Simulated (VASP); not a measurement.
**CaRe2: single point with PBE**

CaRe2:

```
Re Ca
1.0
     0.00000    3.77010    3.77010
     3.77010    0.00000    3.77010
     3.77010    3.77010    0.00000
Re Ca
4 2
Direct
  0.62500 0.62500 0.62500
  0.12500 0.62500 0.62500
  0.62500 0.62500 0.12500
  0.62500 0.12500 0.62500
  0.00000 0.00000 0.00000
  0.25000 0.25000 0.25000
```

```json
{
 "Program": "VASP 6.6.1",
 "Task": "single point",
 "Functional": "PBE",
 "Potentials or basis": "VASP PAW PBE potentials, release 64 (Re, Ca_sv)",
 "Cutoff": "600 eV",
 "k mesh": "8 × 8 × 8",
 "Occupations": "methfessel-paxton, width 0.0495 eV",
 "Spin": "no spin polarisation",
 "Dipole correction": "no",
 "Further INCAR settings": "ALGO = Normal; EDIFF = 1e-06; NBANDS = 33"
}
```

| Item | Value |
| --- | --- |
| Pressure | 8.7 GPa |
| Band gap on the k mesh | zero (bands 24 and 25 overlap by 2.21 eV) |

Levels at points of the mesh, in eV from the Fermi level:
| k point | band 20 | band 21 | band 22 | band 23 | band 24 | band 25 | band 26 | band 27 | band 28 | band 29 |
| --- | --- | --- | --- | --- | --- | --- | --- | --- | --- | --- |
| (0.00, 0.00, 0.00) | 1.00 | 1.00 | 1.25 | 1.25 | 1.25 | 1.29 | 1.29 | 1.29 | 1.30 | 1.30 |
| (0.50, 0.00, 0.00) | -1.61 | -1.58 | -1.58 | -1.26 | -1.26 | 1.12 | 1.15 | 1.15 | 1.74 | 1.74 |
| (0.50, 0.50, 0.00) | -2.06 | -1.30 | -1.30 | -1.16 | -1.16 | -0.96 | -0.96 | 1.34 | 1.34 | 1.48 |

It took 7.4 min on 1 thread of Intel Xeon 8259CL, on a shared host, peak memory 0.38 GiB.

Caveat: the cell stands under pressure; spin-orbit coupling is left out, which moves the levels of the heavy elements.
